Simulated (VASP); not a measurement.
# Si16Ge (a cell with a defect) in VASP: relaxation of the atoms with PBE

Aim: the relaxation of the atoms of Si16Ge (a cell with a defect) with PBE.

All numbers are computed with VASP 6.6.1; they aren't measurements. Logs are shortened: lines on timing, memory, paths and dates and some standing lists are left out, and cuts for length are marked.

## Step 1: The cell of the first run

The cell holds a defect, 17 atoms: a = 7.679 Å, b = 7.679 Å, c = 7.679 Å, α = 60.00°, β = 60.00°, γ = 60.00°.

## Step 2: Relaxation of the atoms, PBE

File INCAR:

```
ALGO = Normal
EDIFF = 1E-6
EDIFFG = -0.03
ENCUT = 520
GGA = PE
IBRION = 2
ISIF = 2
ISMEAR = -1
LASPH = True
LCHARG = False
LREAL = Auto
LWAVE = False
NELM = 80
NSW = 80
PREC = Accurate
SIGMA = 0.02
```

File KPOINTS:

```
k-points
0
Gamma
  2 2 2
```

File POSCAR:

```
Si16Ge
1.0
    0.0000000000      5.4300000000      5.4300000000
    5.4300000000      0.0000000000      5.4300000000
    5.4300000000      5.4300000000      0.0000000000
Si Ge
16 1
Direct
    0.0000000000      0.0000000000      0.0000000000
    0.1250000000      0.1250000000      0.1250000000
    0.0000000000      0.0000000000      0.5000000000
    0.1250000000      0.1250000000      0.6250000000
    0.0000000000      0.5000000000      0.0000000000
    0.1250000000      0.6250000000      0.1250000000
    0.0000000000      0.5000000000      0.5000000000
    0.1250000000      0.6250000000      0.6250000000
    0.5000000000      0.0000000000      0.0000000000
    0.6250000000      0.1250000000      0.1250000000
    0.5000000000      0.0000000000      0.5000000000
    0.6250000000      0.1250000000      0.6250000000
    0.5000000000      0.5000000000      0.0000000000
    0.6250000000      0.6250000000      0.1250000000
    0.5000000000      0.5000000000      0.5000000000
    0.6250000000      0.6250000000      0.6250000000
    0.3701500600      0.8721584600      0.8802416000
```

Potentials or basis: VASP PAW PBE potentials, release 64 (Si, Ge_d).

Command:

```
$ cat potpaw_PBE.64/Si/POTCAR potpaw_PBE.64/Ge_d/POTCAR > POTCAR
$ mpirun -np 1 vasp_std > vasp.out
```

OUTCAR:

```text
EDIFF = 1E-6
   EDIFFG = -0.03
   ENCUT = 520
   GGA = PE
   IBRION = 2
   ISIF = 2
   ISMEAR = -1
   LASPH = True
   LREAL = Auto
   NELM = 80
   NSW = 80
   PREC = Accurate

 ion  position               nearest neighbor table
   1  0.000  0.000  0.000-  17 2.32   4 2.35   6 2.35  10 2.35   2 2.35
   2  0.125  0.125  0.125-   1 2.35   3 2.35   5 2.35   9 2.35  17 2.70
   3  0.000  0.000  0.500-   2 2.35   4 2.35   8 2.35  12 2.35
   4  0.125  0.125  0.625-   1 2.35   3 2.35   7 2.35  11 2.35  17 2.72
   5  0.000  0.500  0.000-   2 2.35   6 2.35   8 2.35  14 2.35
   6  0.125  0.625  0.125-   1 2.35   5 2.35   7 2.35  13 2.35  17 2.67
   7  0.000  0.500  0.500-   4 2.35   6 2.35   8 2.35  16 2.35
   8  0.125  0.625  0.625-   3 2.35   5 2.35   7 2.35  15 2.35
   9  0.500  0.000  0.000-   2 2.35  10 2.35  12 2.35  14 2.35  17 2.37
  10  0.625  0.125  0.125-   1 2.35   9 2.35  11 2.35  13 2.35
  11  0.500  0.000  0.500-   4 2.35  10 2.35  12 2.35  16 2.35  17 2.38
  12  0.625  0.125  0.625-   3 2.35   9 2.35  11 2.35  15 2.35  17 2.76
  13  0.500  0.500  0.000-  17 2.33  10 2.35  14 2.35  16 2.35   6 2.35
  14  0.625  0.625  0.125-   5 2.35   9 2.35  13 2.35  15 2.35  17 2.71
  15  0.500  0.500  0.500-   8 2.35  12 2.35  14 2.35  16 2.35
  16  0.625  0.625  0.625-   7 2.35  11 2.35  13 2.35  15 2.35  17 2.73
  17  0.370  0.872  0.880-   1 2.32  13 2.33   9 2.37  11 2.38   6 2.67   2 2.70  14 2.71   4 2.72
                            16 2.73  12 2.76

  LATTYP: Found a face centered cubic cell.
 ALAT       =    10.8600000000

  Lattice vectors:

 A1 = (   0.0000000000,   5.4300000000,   5.4300000000)
 A2 = (   5.4300000000,   0.0000000000,   5.4300000000)
 A3 = (   5.4300000000,   5.4300000000,   0.0000000000)

Analysis of symmetry for initial positions (statically):
=====================================================================
 Subroutine PRICEL returns:
 Original cell was already a primitive cell.

 Routine SETGRP: Setting up the symmetry group for a
 face centered cubic supercell.

 Subroutine GETGRP returns: Found  1 space group operations
 (whereof  1 operations were pure point group operations)
 out of a pool of 48 trial point group operations.

The static configuration has the point symmetry C_1 .

Analysis of symmetry for dynamics (positions and initial velocities):
=====================================================================
 Subroutine PRICEL returns:
 Original cell was already a primitive cell.

 Routine SETGRP: Setting up the symmetry group for a
 face centered cubic supercell.

 Subroutine GETGRP returns: Found  1 space group operations
 (whereof  1 operations were pure point group operations)
 out of a pool of 48 trial point group operations.

The dynamic configuration has the point symmetry C_1 .

[... 105 lines left out ...]
   ISPIN  =      1    spin polarized calculation?
   LNONCOLLINEAR =      F non collinear calculations
   LSORBIT =      F    spin-orbit coupling
   LASPH  =      T    aspherical Exc in radial PAW
   ENCUT  =  520.0 eV  38.22 Ry    6.18 a.u.  14.28 14.28 14.28*2*pi/ulx,y,z
   NELM   =     80;   NELMIN=  2; NELMDL= -5     # of ELM steps
   EDIFF  = 0.1E-05   stopping-criterion for ELM
   LREAL  =      T    real-space projection
   EDIFFG = -.3E-01   stopping-criterion for IOM
   NSW    =     80    number of steps for IOM
   IBRION =      2    ionic relax: 0-MD 1-quasi-New 2-CG
   NFREE  =      1    steps in history (QN), initial steepest desc. (CG)
   ISIF   =      2    stress and relaxation
   ISYM   =      2    0-nonsym 1-usesym 2-fastsym
   POTIM  = 0.5000    time-step for ionic-motion
   TEBEG  =    0.0;   TEEND  =   0.0 temperature during run
   PSTRESS=    0.0 pullay stress
   NELECT =      78.0000    total number of electrons
   NUPDOWN=      -1.0000    fix difference up-down
   EMIN   =  10.00;   EMAX   =-10.00  energy-range for DOS
   EFERMI =   0.00;   METHOD = LEGACY
   ISMEAR =    -1;   SIGMA  =   0.02  broadening in eV -4-tet -1-fermi 0-gaus
   EFERMI_NEDOS =   21; number of points for ismear=-14 and -15
   IALGO  =     38    algorithm
   IMIX   =      4    mixing-type and parameters
     AMIX     =   0.40;   BMIX     =  1.00
     AMIX_MAG =   1.60;   BMIX_MAG =  1.00
  volume/ion in A,a.u.               =      18.84       127.11
  Fermi-wavevector in a.u.,A,eV,Ry     =   1.022421  1.932096 14.222785  1.045345
  Thomas-Fermi vector in A             =   2.156100
   LORBIT       =      0    0 simple, 1 ext, 2 COOP (PROOUT), +10 PAW based schemes
   GGA     = PE    functional components
   LHFCALC =     F    Hartree Fock is set to
   AEXX    =    0.0000 exact exchange contribution
   IVDW    =     0    specifies the selected vdW correction
   LEPSILON=     F    determine dielectric tensor
   LRPA    =     F    only Hartree local field effects (RPA)
 conjugate gradient relaxation of ions
 non-spin polarized calculation
  energy-cutoff  :      520.00
  volume of cell :      320.21
 maximum number of plane-waves:      8646
 NGX is ok and might be reduce to    60

--------------------------------------- Ionic step        1  -------------------------------------------

 number of electron      78.0000004 magnetization

 Free energy of the ion-electron system (eV)
  ---------------------------------------------------
  ext. energy  EPLUGINS =         0.00000000
  ---------------------------------------------------
  free energy    TOTEN  =       -86.35839212 eV

  energy without entropy =      -86.34881060  energy(sigma->0) =      -86.35360136

------------------------ aborting loop because EDIFF is reached ----------------------------------------

  FORCE on cell =-STRESS in cart. coord.  units (eV):
  Direction    XX          YY          ZZ          XY          YZ          ZX
  --------------------------------------------------------------------------------------
  -------------------------------------------------------------------------------------
  Total       15.4288409     15.4273423     15.4392582     -0.6857796      0.2133335      0.0271705
  in kB       77.1994840     77.1919861     77.2516080     -3.4313551      1.0674319      0.1359499
  external PRESSURE =      77.2143593 kB  Pullay stress =       0.0000000 kB
[... 242 lines left out ...]
--------------------------------------- Ionic step        6  -------------------------------------------

 number of electron      77.9999999 magnetization

 Free energy of the ion-electron system (eV)
  ---------------------------------------------------
  ext. energy  EPLUGINS =         0.00000000
  ---------------------------------------------------
  free energy    TOTEN  =       -86.69679733 eV

  energy without entropy =      -86.68614779  energy(sigma->0) =      -86.69147256

 E-fermi :   6.9411     XC(G=0):  -9.7494

 val. band max:        6.6836680128   @ k =   0.0000   0.0000   0.0000
 cond. band min:       6.9497165419   @ k =   0.0000   0.0000   0.0000
 fundamental gap:      0.2660485291
 Fermi energy:         6.9410709224

 k-point     1 :       0.0000    0.0000    0.0000
  band No.  band energies     occupation
      1     -18.2528      2.00000
      2     -18.2527      2.00000
      3     -18.2527      2.00000
      4     -18.2390      2.00000
      5     -18.2390      2.00000
      6      -6.5244      2.00000
[... 441 lines left out ...]
  FREE ENERGIE OF THE ION-ELECTRON SYSTEM (eV)
  ---------------------------------------------------
  free  energy   TOTEN  =       -86.6967973275 eV

  energy  without entropy=      -86.6861477853  energy(sigma->0) =      -86.69147256

 reached required accuracy - stopping structural energy minimisation
```

Wall time 17 min (1 thread of Oxide Virtual Turin-like, shared host); peak memory 0.52 GiB.

What came out:

| Property | Result |
| --- | --- |
| Free energy | -86.6968 eV |
| Energy gained by relaxing | 19.9 meV/atom |
| Ionic steps | 6 |
| Pressure after relaxing | 6.7 GPa |
| Largest force after relaxing | 0.029 eV/Å |
| Band gap on the k mesh | zero (bands 39 and 40 overlap by 0.31 eV) |

Forces in eV/Å, atoms in the order of the input:
```
Si   0.001  0.003 -0.007
Si   0.005 -0.006 -0.005
Si  -0.002  0.000  0.003
Si   0.008 -0.005 -0.007
Si   0.005  0.005  0.000
Si   0.001 -0.001 -0.007
Si  -0.005 -0.004  0.003
Si  -0.001  0.000  0.001
Si   0.005  0.003 -0.006
Si  -0.004 -0.001  0.013
Si   0.000 -0.002 -0.006
Si   0.002  0.002  0.006
Si   0.004  0.000 -0.009
Si  -0.005  0.005 -0.004
Si   0.001 -0.003  0.002
Si  -0.004  0.006 -0.006
Ge  -0.009 -0.003  0.028
```

The path:
| step | energy change (eV) | largest force (eV/Å) | pressure (GPa) |
| --- | --- | --- | --- |
| 1 | 0.0000 | 1.7741 | 7.72 |
| 2 | -0.3310 | 0.1727 | 6.74 |
| 3 | -0.3315 | 0.2213 | 6.70 |
| 4 | -0.3372 | 0.0924 | 6.69 |
| 5 | -0.3372 | 0.1051 | 6.69 |
| 6 | -0.3384 | 0.0294 | 6.69 |

Final structure:
```cif
data_structure
_symmetry_space_group_name_H-M 'P 1'
_symmetry_Int_Tables_number 1
_cell_length_a 7.6792
_cell_length_b 7.6792
_cell_length_c 7.6792
_cell_angle_alpha 60.000
_cell_angle_beta 60.000
_cell_angle_gamma 60.000
_cell_volume 320.21
loop_
_atom_site_label
_atom_site_type_symbol
_atom_site_fract_x
_atom_site_fract_y
_atom_site_fract_z
_atom_site_occupancy
Si1 Si 0.98734 0.00431 0.00415 1
Si2 Si 0.12041 0.12947 0.12950 1
Si3 Si 0.00052 0.99797 0.50080 1
Si4 Si 0.12046 0.12940 0.62072 1
Si5 Si 0.00065 0.50071 0.99773 1
Si6 Si 0.12037 0.62044 0.12960 1
Si7 Si 0.00060 0.50065 0.50093 1
Si8 Si 0.12507 0.62505 0.62492 1
Si9 Si 0.50373 0.00370 0.00360 1
Si10 Si 0.62386 0.12433 0.12623 1
Si11 Si 0.50351 0.00349 0.48958 1
Si12 Si 0.62925 0.12926 0.62078 1
Si13 Si 0.50419 0.48777 0.00400 1
Si14 Si 0.62941 0.62049 0.12946 1
Si15 Si 0.49801 0.50054 0.50077 1
Si16 Si 0.62936 0.62052 0.62073 1
Ge1 Ge 0.37342 0.87404 0.87675 1
```

Levels at points of the mesh, in eV from the Fermi level:
| k point | band 35 | band 36 | band 37 | band 38 | band 39 | band 40 | band 41 | band 42 | band 43 | band 44 |
| --- | --- | --- | --- | --- | --- | --- | --- | --- | --- | --- |
| (0.00, 0.00, 0.00) | -1.77 | -0.81 | -0.81 | -0.81 | -0.27 | -0.26 | -0.26 | 0.01 | 0.01 | 0.41 |
| (0.50, 0.00, 0.00) | -1.54 | -1.54 | -1.49 | -1.48 | -0.34 | 0.51 | 0.52 | 0.86 | 0.86 | 1.23 |
| (0.00, 0.50, 0.00) | -1.54 | -1.54 | -1.49 | -1.48 | -0.34 | 0.51 | 0.52 | 0.86 | 0.86 | 1.23 |
| (0.00, 0.00, 0.50) | -1.54 | -1.54 | -1.49 | -1.48 | -0.34 | 0.51 | 0.52 | 0.86 | 0.86 | 1.23 |
| (0.50, 0.50, 0.50) | -1.54 | -1.54 | -1.49 | -1.48 | -0.34 | 0.50 | 0.52 | 0.86 | 0.86 | 1.23 |
| (0.50, 0.50, 0.00) | -2.09 | -2.09 | -1.92 | -1.32 | 0.05 | 0.79 | 1.03 | 1.04 | 1.04 | 1.91 |
| (0.00, 0.50, 0.50) | -2.09 | -2.09 | -1.92 | -1.32 | 0.05 | 0.79 | 1.03 | 1.03 | 1.04 | 1.91 |
| (0.50, 0.00, 0.50) | -2.09 | -2.09 | -1.92 | -1.32 | 0.05 | 0.79 | 1.03 | 1.03 | 1.04 | 1.91 |

Caveat: the k points lie up to 0.50 Å⁻¹ apart.

The gap in the log of VASP goes by the Fermi energy; the results here count the filled bands.